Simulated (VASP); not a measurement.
Set up this calculation in VASP 6.6.1, as the native input.

```
Task                   : single point
Functional             : PBE
Dispersion             : D3(BJ)
Potentials or basis    : VASP PAW PBE potentials, release 64 (Mo_sv, S)
Cutoff                 : 520 eV
k mesh                 : 12 × 12 × 12
Occupations            : gaussian, width 0.05 eV
Spin                   : no spin polarisation
Dipole correction      : no
Further INCAR settings : ALGO = Normal; EDIFF = 1e-06; NBANDS = 20
```

The structure of MoS2 lies in POSCAR:

```
MoS2
1.0
    1.6160000000      0.9329980350      6.8616000000
   -1.6160000000      0.9329980350      6.8616000000
    0.0000000000     -1.8659960700      6.8616000000
Mo S
1 2
Direct
    0.0000172156      0.0000172156      0.0000172156
    0.7535368444      0.7535368444      0.7535368444
    0.5797459400      0.5797459400      0.5797459400
```

The input as run:

INCAR

```
SYSTEM = MoS2
  PREC = Accurate
  ENCUT = 520
  EDIFF = 1E-6
  ISMEAR = 0
  SIGMA = 0.05
  LREAL = .FALSE.
  LASPH = .TRUE.
  NELM = 60
  ALGO = Normal
  ISIF = 2
  LWAVE = .FALSE.
  LCHARG = .FALSE.
  GGA = PE
  IVDW = 12
  NBANDS = 20
```

KPOINTS

```
regular mesh
0
G
  12 12 12
  0 0 0
```

Potentials or basis: VASP PAW PBE potentials, release 64 (Mo_sv, S).

Run with:

```console
$ cat potpaw_PBE.64/Mo_sv/POTCAR potpaw_PBE.64/S/POTCAR > POTCAR
$ mpirun -np 1 vasp_std > vasp.out
```

Results of the run:

The pressure is -19.7 GPa, the largest force is 3.224 eV/Å and the band gap on the k mesh is 0.91 eV (least direct gap 1.58 eV). The dispersion energy per atom is -0.365 eV.

Caveat: the stress differs along the axes, from -32 to -14 GPa; forces of over 1 eV/Å act on the atoms, so gaps and moduli don't describe the material at rest.

Run time: 6.2 min on 1 thread of Intel(R) Xeon(R) 6975P-C (Granite Rapids), on a shared host, peak memory 0.5 GiB.
